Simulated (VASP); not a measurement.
# Cs3Pr in VASP: a series of runs, part 2 of 2

VASP 6.6.1.

## Step 3: Relaxation of cell and atoms, PBE

Input file INCAR:

```
ALGO = Normal ; EDIFF = 1E-7
EDIFFG = -0.08 ; ENCUT = 500
GGA = PE ; GGA_COMPAT = F
IBRION = 2 ; ISIF = 3
ISMEAR = 0 ; LASPH = T
LCHARG = F ; LMAXMIX = 6
LREAL = F ; LWAVE = F
NELM = 200 ; NELMIN = 4
NSW = 36 ; PREC = Accurate
SIGMA = 0.2
```

Input file KPOINTS:

```
k-points
0
Gamma
  4 4 4
```

Input file POSCAR:

```
Cs3Pr
1.0
    5.6035641200      0.0000000000      0.0000000000
    0.0000000000      5.6035641200      0.0000000000
    0.0000000000      0.0000000000      5.6035641200
Cs Pr
3 1
Direct
    0.0000000000      0.5000000000      0.5000000000
    0.5000000000      0.0000000000      0.5000000000
    0.5000000000      0.5000000000      0.0000000000
    0.0000000000      0.0000000000      0.0000000000
```

Potentials or basis: VASP PAW PBE potentials, release 64 (Cs_sv, Pr_3), 4f in core.

The run is started by

```bash
$ cat potpaw_PBE.64/Cs_sv/POTCAR potpaw_PBE.64/Pr_3/POTCAR > POTCAR
$ mpirun -np 1 vasp_std > vasp.out
```

OUTCAR:

```text
EDIFF = 1E-7
   EDIFFG = -0.08
   ENCUT = 500
   GGA = PE
   IBRION = 2
   ISIF = 3
   ISMEAR = 0
   LASPH = T
   LREAL = F
   NELM = 200
   NELMIN = 4
   NSW = 36
   PREC = Accurate

 ion  position               nearest neighbor table
   1  0.000  0.500  0.500-
   2  0.500  0.000  0.500-
   3  0.500  0.500  0.000-
   4  0.000  0.000  0.000-

  LATTYP: Found a simple cubic cell.
 ALAT       =     5.6035641200

  Lattice vectors:

 A1 = (   5.6035641200,   0.0000000000,   0.0000000000)
 A2 = (   0.0000000000,   5.6035641200,   0.0000000000)
 A3 = (   0.0000000000,   0.0000000000,   5.6035641200)

Analysis of symmetry for initial positions (statically):
=====================================================================
 Subroutine PRICEL returns:
 Original cell was already a primitive cell.

 Routine SETGRP: Setting up the symmetry group for a
 simple cubic supercell.

 Subroutine GETGRP returns: Found 48 space group operations
 (whereof 48 operations were pure point group operations)
 out of a pool of 48 trial point group operations.

The static configuration has the point symmetry O_h .

Analysis of symmetry for dynamics (positions and initial velocities):
=====================================================================
 Subroutine PRICEL returns:
 Original cell was already a primitive cell.

 Routine SETGRP: Setting up the symmetry group for a
 simple cubic supercell.

 Subroutine GETGRP returns: Found 48 space group operations
 (whereof 48 operations were pure point group operations)
 out of a pool of 48 trial point group operations.

The dynamic configuration has the point symmetry O_h .

 Subroutine INISYM returns: Found 48 space group operations
 (whereof 48 operations are pure point group operations),
 and found     1 'primitive' translations

----------------------------------------------------------------------------------------

                                     Primitive cell

  volume of cell :     175.9515

  direct lattice vectors                    reciprocal lattice vectors
     5.603564120  0.000000000  0.000000000     0.178457849  0.000000000  0.000000000
     0.000000000  5.603564120  0.000000000     0.000000000  0.178457849  0.000000000
     0.000000000  0.000000000  5.603564120     0.000000000  0.000000000  0.178457849

  length of vectors
     5.603564120  5.603564120  5.603564120     0.178457849  0.178457849  0.178457849

  position of ions in fractional coordinates (direct lattice)
     0.000000000  0.500000000  0.500000000
     0.500000000  0.000000000  0.500000000
     0.500000000  0.500000000  0.000000000
     0.000000000  0.000000000  0.000000000

  ion indices of the primitive-cell ions
   primitive index   ion index
                 1           1
                 2           2
                 3           3
                 4           4

----------------------------------------------------------------------------------------

 KPOINTS: k-points

Automatic generation of k-mesh.
 Grid dimensions read from file:
 generate k-points for:    4    4    4

 Generating k-lattice:

  Cartesian coordinates                     Fractional coordinates (reciprocal lattice)
     0.044614462  0.000000000  0.000000000     0.250000000  0.000000000  0.000000000
     0.000000000  0.044614462  0.000000000     0.000000000  0.250000000  0.000000000
     0.000000000  0.000000000  0.044614462     0.000000000  0.000000000  0.250000000

  Length of vectors
     0.044614462  0.044614462  0.044614462

  Shift w.r.t. Gamma in fractional coordinates (k-lattice)
     0.000000000  0.000000000  0.000000000

 Subroutine IBZKPT returns following result:
 ===========================================

 Found     10 irreducible k-points:

 Following reciprocal coordinates:
            Coordinates               Weight
  0.000000  0.000000  0.000000      1.000000
  0.250000  0.000000  0.000000      6.000000
  0.500000  0.000000  0.000000      3.000000
  0.250000  0.250000  0.000000     12.000000
  0.500000  0.250000  0.000000     12.000000
  0.500000  0.500000  0.000000      3.000000
  0.250000  0.250000  0.250000      8.000000
  0.500000  0.250000  0.250000     12.000000
  0.500000  0.500000  0.250000      6.000000
  0.500000  0.500000  0.500000      1.000000
   k-points           NKPTS =     10   k-points in BZ     NKDIM =     10   number of bands    NBANDS=     23
   number of dos      NEDOS =    301   number of ions     NIONS =      4
   total plane-waves  NPLWV =  74088
   dimension x,y,z NGX =    42 NGY =   42 NGZ =   42
   dimension x,y,z NGXF=    84 NGYF=   84 NGZF=   84
   ions per type =               3   1
   NGX,Y,Z   is equivalent  to a cutoff of  12.46, 12.46, 12.46 a.u.
   NGXF,Y,Z  is equivalent  to a cutoff of  24.92, 24.92, 24.92 a.u.
 SYSTEM =  unknown system
   PREC   = accura    normal or accurate (medium, high low for compatibility)
   ISTART =      0    job   : 0-new  1-cont  2-samecut
   ICHARG =      2    charge: 1-file 2-atom 10-const
   ISPIN  =      1    spin polarized calculation?
   LNONCOLLINEAR =      F non collinear calculations
   LSORBIT =      F    spin-orbit coupling
   LASPH  =      T    aspherical Exc in radial PAW
   ENCUT  =  500.0 eV  36.75 Ry    6.06 a.u.  10.22 10.22 10.22*2*pi/ulx,y,z
   NELM   =    200;   NELMIN=  4; NELMDL= -5     # of ELM steps
   EDIFF  = 0.1E-06   stopping-criterion for ELM
   LREAL  =      F    real-space projection
   EDIFFG = -.8E-01   stopping-criterion for IOM
   NSW    =     36    number of steps for IOM
   IBRION =      2    ionic relax: 0-MD 1-quasi-New 2-CG
   NFREE  =      1    steps in history (QN), initial steepest desc. (CG)
   ISIF   =      3    stress and relaxation
   ISYM   =      2    0-nonsym 1-usesym 2-fastsym
   POTIM  = 0.5000    time-step for ionic-motion
   TEBEG  =    0.0;   TEEND  =   0.0 temperature during run
   PSTRESS=    0.0 pullay stress
   NELECT =      38.0000    total number of electrons
   NUPDOWN=      -1.0000    fix difference up-down
   EMIN   =  10.00;   EMAX   =-10.00  energy-range for DOS
   EFERMI =   0.00;   METHOD = LEGACY
   ISMEAR =     0;   SIGMA  =   0.20  broadening in eV -4-tet -1-fermi 0-gaus
   EFERMI_NEDOS =   21; number of points for ismear=-14 and -15
   IALGO  =     38    algorithm
   IMIX   =      4    mixing-type and parameters
     AMIX     =   0.40;   BMIX     =  1.00
     AMIX_MAG =   1.60;   BMIX_MAG =  1.00
  volume/ion in A,a.u.               =      43.99       296.84
  Fermi-wavevector in a.u.,A,eV,Ry     =   0.982212  1.856111 13.126077  0.964739
  Thomas-Fermi vector in A             =   2.113277
   LORBIT       =      0    0 simple, 1 ext, 2 COOP (PROOUT), +10 PAW based schemes
   GGA     = PE    functional components
   LHFCALC =     F    Hartree Fock is set to
   AEXX    =    0.0000 exact exchange contribution
   IVDW    =     0    specifies the selected vdW correction
   LEPSILON=     F    determine dielectric tensor
   LRPA    =     F    only Hartree local field effects (RPA)
 conjugate gradient relaxation of ions
 non-spin polarized calculation
 Gauss-broadening in eV      SIGMA  =   0.20
  energy-cutoff  :      500.00
  volume of cell :      175.95
 maximum number of plane-waves:      4492
 NGX is ok and might be reduce to    42
   NGX = 21   NGY = 21   NGZ = 21

--------------------------------------- Ionic step        1  -------------------------------------------

 number of electron      38.0000003 magnetization

 Free energy of the ion-electron system (eV)
  ---------------------------------------------------
  ext. energy  EPLUGINS =         0.00000000
  ---------------------------------------------------
  free energy    TOTEN  =        -3.54152825 eV

  energy without entropy =       -3.38307815  energy(sigma->0) =       -3.46230320

------------------------ aborting loop because EDIFF is reached ----------------------------------------

  FORCE on cell =-STRESS in cart. coord.  units (eV):
  Direction    XX          YY          ZZ          XY          YZ          ZX
  --------------------------------------------------------------------------------------
  -------------------------------------------------------------------------------------
  Total        5.0454988      5.0454988      5.0454988      0.0000000      0.0000000     -0.0000000
  in kB       45.9432438     45.9432438     45.9432438      0.0000000      0.0000000     -0.0000000
  external PRESSURE =      45.9432438 kB  Pullay stress =       0.0000000 kB
[... 99 lines left out ...]
  energy  without entropy=       -4.6740157861  energy(sigma->0) =       -4.77352730

--------------------------------------- Ionic step        4  -------------------------------------------

 number of electron      37.9999983 magnetization

 Free energy of the ion-electron system (eV)
  ---------------------------------------------------
  ext. energy  EPLUGINS =         0.00000000
  ---------------------------------------------------
  free energy    TOTEN  =        -4.88956607 eV

  energy without entropy =       -4.68389204  energy(sigma->0) =       -4.78672906

 E-fermi :   1.2414     XC(G=0):  -6.6487

 val. band max:        1.2249448612   @ k =   0.5000   0.5000   0.0000
 cond. band min:       1.2682786619   @ k =   0.5000   0.2500   0.2500
 fundamental gap:      0.0433338007
 Fermi energy:         1.2413893506

 k-point     1 :       0.0000    0.0000    0.0000
  band No.  band energies     occupation
      1     -36.8655      2.00000
      2     -22.0550      2.00000
      3     -22.0150      2.00000
      4     -22.0150      2.00000
      5     -18.7288      2.00000
      6     -18.7288      2.00000
[... 280 lines left out ...]
  FREE ENERGIE OF THE ION-ELECTRON SYSTEM (eV)
  ---------------------------------------------------
  free  energy   TOTEN  =        -4.8895660743 eV

  energy  without entropy=       -4.6838920358  energy(sigma->0) =       -4.78672906

 reached required accuracy - stopping structural energy minimisation
```

OSZICAR:

```text
N       E                     dE             d eps       ncg     rms          rms(c)
DAV:   1     0.293483184174E+03    0.29348E+03   -0.15991E+04   460   0.137E+03
DAV:   2     0.206346815037E+02   -0.27285E+03   -0.27001E+03   649   0.258E+02
DAV:   3    -0.343657765912E+01   -0.24071E+02   -0.23899E+02   648   0.731E+01
[... 53 lines left out ...]
DAV:   7    -0.488956518570E+01    0.65337E-04   -0.20268E-03   596   0.127E-01    0.302E-02
DAV:   8    -0.488955670327E+01    0.84824E-05   -0.10026E-04   590   0.506E-02    0.131E-02
DAV:   9    -0.488956508419E+01   -0.83809E-05   -0.99902E-06   612   0.105E-02    0.576E-03
DAV:  10    -0.488956617279E+01   -0.10886E-05   -0.97170E-07   461   0.509E-03    0.826E-04
DAV:  11    -0.488956607430E+01    0.98492E-07   -0.22540E-07   398   0.128E-03
   4 F= -.48895661E+01 E0= -.47867291E+01  d E =-.134804E+01
```

CONTCAR:

```text
Cs3Pr
   1.00000000000000
     6.7280045345437820    0.0000000000000000   -0.0000000000000000
     0.0000000000000000    6.7280045345437820   -0.0000000000000000
     0.0000000000000000    0.0000000000000000    6.7280045345437829
  Cs              Pr
     3     1
Direct
     0.0000000000000000    0.5000000000000000    0.5000000000000000
     0.5000000000000000    0.0000000000000000    0.5000000000000000
     0.5000000000000000    0.5000000000000000    0.0000000000000000
     0.0000000000000000    0.0000000000000000    0.0000000000000000

  0.00000000E+00  0.00000000E+00  0.00000000E+00
  0.00000000E+00  0.00000000E+00  0.00000000E+00
  0.00000000E+00  0.00000000E+00  0.00000000E+00
  0.00000000E+00  0.00000000E+00  0.00000000E+00
```

Run time: 2.7 min. Hardware: 1 thread of Intel Xeon Platinum 8488C (Sapphire Rapids), shared host; peak memory 0.28 GiB.

Results:

```
Free energy                           : -4.8896 eV
Relaxed volume                        : 76.14 Å³/atom
Relaxed cell                          : a = 6.728 Å, b = 6.728 Å, c = 6.728 Å, α = 90.00°, β = 90.00°, γ = 90.00°
Space group after relaxing (to 0.1 Å) : Pm-3m (No. 221)
Energy gained by relaxing             : 337.0 meV/atom
Ionic steps                           : 4
Pressure after relaxing               : 0.1 GPa
Band gap on the k mesh                : zero (bands 19 and 20 overlap by 0.48 eV)
```

The path:
| step | energy change (eV) | largest force (eV/Å) | pressure (GPa) | volume (Å³) |
| --- | --- | --- | --- | --- |
| 1 | 0.0000 | 0.0000 | 4.59 | 175.95 |
| 2 | -0.7465 | 0.0000 | 2.54 | 210.07 |
| 3 | -1.3315 | 0.0000 | 0.28 | 288.66 |
| 4 | -1.3480 | 0.0000 | 0.06 | 304.55 |

Final structure:
```yaml
crystal:
  lattice:
    - [6.72800, 0.00000, 0.00000]
    - [0.00000, 6.72800, 0.00000]
    - [0.00000, 0.00000, 6.72800]
  atoms:
    - { symbol: Cs, position: [0.00000, 0.50000, 0.50000] }
    - { symbol: Cs, position: [0.50000, 0.00000, 0.50000] }
    - { symbol: Cs, position: [0.50000, 0.50000, 0.00000] }
    - { symbol: Pr, position: [0.00000, 0.00000, 0.00000] }
```

Caveat: the volume moved by over 15 % at a fixed basis, so the end points are rough; the highest band is partly filled, so the run has too few bands; spin-orbit coupling is left out, which moves the levels of the heavy elements; the 4f electrons are frozen in the core, so they carry no moment and show no levels. Spin polarisation is off, so any magnetic state and its effect on volume and gap are missing.

The gap in the log of VASP goes by the Fermi energy; the results here count the filled bands.